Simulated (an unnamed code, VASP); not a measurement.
One calculation of BeBCl2, two programs

INCAR

```
SYSTEM = BeBCl2
  PREC = Accurate
  ENCUT = 520
  EDIFF = 1E-6
  ISMEAR = 0
  SIGMA = 0.1
  LREAL = .FALSE.
  LASPH = .TRUE.
  NELM = 80
  ALGO = Normal
  ISIF = 2
  LWAVE = .FALSE.
  LCHARG = .FALSE.
  GGA = PE
  NBANDS = 29
```

Contents of KPOINTS:

```
Automatic mesh
0
G
  6 6 2
  0 0 0
```

The input POSCAR:

```
BeBCl2
1.0
    3.4684588600      0.0000000000      0.0000000000
   -1.7342294300      3.0037734900      0.0000000000
    0.0000000000      0.0000000000     11.3868970800
Be B Cl
2 2 4
Direct
    0.3333333300      0.6666666700      0.8562858000
    0.6666666700      0.3333333300      0.1437142000
    0.6666666700      0.3333333300      0.3937142000
    0.3333333300      0.6666666700      0.6062858000
    0.6666666700      0.3333333300      0.7125716100
    0.0000000000      0.0000000000      0.0000000000
    0.3333333300      0.6666666700      0.2874283900
    0.0000000000      0.0000000000      0.5000000000
```

Input for the unnamed code:

```yaml
crystal:
  lattice:
    - [3.46845886, 0.0, 0.0]
    - [-1.73422943, 3.00377349, 0.0]
    - [0.0, 0.0, 11.38689708]
  atoms:
    - { symbol: Be, position: [0.33333333, 0.66666667, 0.8562858] }
    - { symbol: Be, position: [0.66666667, 0.33333333, 0.1437142] }
    - { symbol: B, position: [0.66666667, 0.33333333, 0.3937142] }
    - { symbol: B, position: [0.33333333, 0.66666667, 0.6062858] }
    - { symbol: Cl, position: [0.66666667, 0.33333333, 0.71257161] }
    - { symbol: Cl, position: [0.0, 0.0, 0.0] }
    - { symbol: Cl, position: [0.33333333, 0.66666667, 0.28742839] }
    - { symbol: Cl, position: [0.0, 0.0, 0.5] }
basis:
  ecutwfc: 420
kpoints:
  mp_grid: { grid: [6, 6, 2] }
hamiltonian:
  xc: pbe
scf:
  occupations: { method: gaussian, width: 0.1 }
  lower_state_search: "off"
output:
  forces: true
  stress: true
  eigenvalues: true
```

Alike in both runs: task single point; functional PBE; k mesh 6 × 6 × 2; occupations gaussian, width 0.1 eV; no spin polarisation.

```csv
,VASP,unnamed code
version,VASP 6.6.1,unnamed code
potentials or method,"VASP PAW PBE potentials, release 64 (Be, B, Cl)","scalar-relativistic, plane waves, PAW"
plane-wave cutoff (eV),520,420
valence electrons in the cell,38,38
```

|  | VASP | unnamed code | unnamed code less VASP |
| --- | --- | --- | --- |
| gap on the k mesh at the Fermi level (eV) | none | none | - |
| pressure (GPa) | 6.6 | 6.5 | -0.13 |
| traceless stress, the component that is largest in VASP (GPa) | 0.68 | 0.66 | -0.016 |
| rms of the force components (eV/Å) | 0.620 | 0.622 | +0.0019 |

Atom by atom the forces differ by 0.002 eV/Å (rms over components). A gap of «none» marks a metal or a gap that the smearing closes.

Cost of the runs:

|  | unnamed code | VASP |
| --- | --- | --- |
| wall time | 3 s | not given |
| run on | 1 thread | 1 core |
| processor | Intel Xeon at 2.7 GHz | virtual AMD Turin |
| launch command | `dft run input.yaml --threads 1 --pin off --max-ram 2560MiB --backend cpu --events-out ev --progress --plain --runs-dir out` | `mpirun -np 1 vasp_std > vasp.out` |

Each time is that of a single run on a host shared with other jobs, which can slow it. A time includes anything else that the run computed. The unnamed code was a development build. These times show the scale of the cost.
